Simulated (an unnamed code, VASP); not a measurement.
**Two plane-wave programs on Mn2C**

Contents of INCAR:

```
SYSTEM = Mn2C
PREC     = Accurate       ! precision mode
ENCUT    = 600            ! plane-wave cutoff, eV
EDIFF    = 1E-7           ! SCF threshold, eV
ISMEAR   = 0              ! smearing method
SIGMA    = 0.1            ! smearing width, eV
LREAL    = .False.        ! projectors in reciprocal space
LASPH    = .True.         ! aspherical terms in the spheres
NELM     = 200            ! most SCF steps
ALGO     = Normal         ! electronic algorithm
ISIF     = 3              ! what is computed and relaxed
LWAVE    = .False.        ! write WAVECAR
LCHARG   = .False.        ! write CHGCAR
ISPIN    = 2              ! spin polarisation
MAGMOM   = 4 4 0          ! initial moments
LORBIT   = 11             ! projections on sites
LMAXMIX  = 4              ! l up to which the mixer works
GGA      = PE             ! functional
IBRION   = 2              ! ionic algorithm
NSW      = 90             ! ionic steps
EDIFFG   = -0.04          ! ionic threshold
GGA_COMPAT= .False.      
NELMIN   = 4
```

The input KPOINTS:

```
Automatic mesh
0
Gamma
  6 6 6
  0 0 0
```

File POSCAR:

```
Mn2C
1.0
    0.0000000000      2.6909572000      2.6909572000
    2.6909572000      0.0000000000      2.6909572000
    2.6909572000      2.6909572000      0.0000000000
Mn C
2 1
Direct
    0.2500000000      0.2500000000      0.2500000000
    0.7500000000      0.7500000000      0.7500000000
    0.0000000000      0.0000000000      0.0000000000
```

Input for the unnamed code:

```yaml
crystal:
  lattice:
    - [0.0, 2.6909572, 2.6909572]
    - [2.6909572, 0.0, 2.6909572]
    - [2.6909572, 2.6909572, 0.0]
  atoms:
    - { symbol: Mn, position: [0.25, 0.25, 0.25], spin: 4.0 }
    - { symbol: Mn, position: [0.75, 0.75, 0.75], spin: 4.0 }
    - { symbol: C, position: [0.0, 0.0, 0.0] }
basis:
  ecutwfc: 420
kpoints:
  mp_grid: { grid: [6, 6, 6] }
hamiltonian:
  xc: pbe
scf:
  occupations: { method: gaussian, width: 0.1 }
  lower_state_search: "off"
output:
  forces: true
  stress: true
  eigenvalues: true
  populations: true
magnetization:
  spin_polarized: true
relax:
  adjacent_minimum: "off"
  f_tol: 0.04
  max_steps: 70
  cell: { stress_tol: 0.4 }
```

Change from the starting cell: species swapped into the Li2S type (Fm-3m, No. 225).

Alike in both runs: task relaxation of cell and atoms; functional PBE; k mesh 6 × 6 × 6; occupations gaussian, width 0.1 eV; collinear spin.

|  | VASP | unnamed code |
| --- | --- | --- |
| version | VASP 6.6.1 | unnamed code |
| potentials or method | VASP PAW PBE potentials, release 64 (Mn_pv, C), cutoff 600 eV | scalar-relativistic, plane waves, PAW |
| valence electrons in the cell | 30 | 34 |

The unnamed code gave:

* gap on the k mesh at the Fermi level, each at its own relaxed structure (eV): none
* net moment per atom (μB): 1.44
* size of the moment on the site where the two differ most (μB): 2.00
* relaxed volume (Å³/atom): 9.83
* relaxed length of the cell vector where the two differ most in proportion (Å): 3.468

Problem. Estimate VASP's values.

Solution. gap on the k mesh at the Fermi level, each at its own relaxed structure (eV): none; net moment per atom (μB): 1.45; size of the moment on the site where the two differ most (μB): 2.19; relaxed volume (Å³/atom): 9.84; relaxed length of the cell vector where the two differ most in proportion (Å): 3.469.

Site moments also hang on the region over which each program counts them. A gap of «none» marks a metal or a gap that the smearing closes. VASP's potentials hold 30 valence electrons a cell and the unnamed code's 34, so a difference there can come from the potentials and not from the codes.

Noted on VASP's run: the volume moved by over 15 %.

Cost of the runs:

- unnamed code: 12 s of wall time on 1 thread of an Intel Xeon Platinum 8488C (Sapphire Rapids), started by `dft run input.yaml --threads 1 --pin off --max-ram 2560MiB --backend cpu --events-out ev --progress --plain --runs-dir out`.

Each run was timed once on a shared host, so it is rough. The unnamed code's time covers its whole relaxation, of 7 steps. The unnamed code was a development build. These times show the scale of the cost.
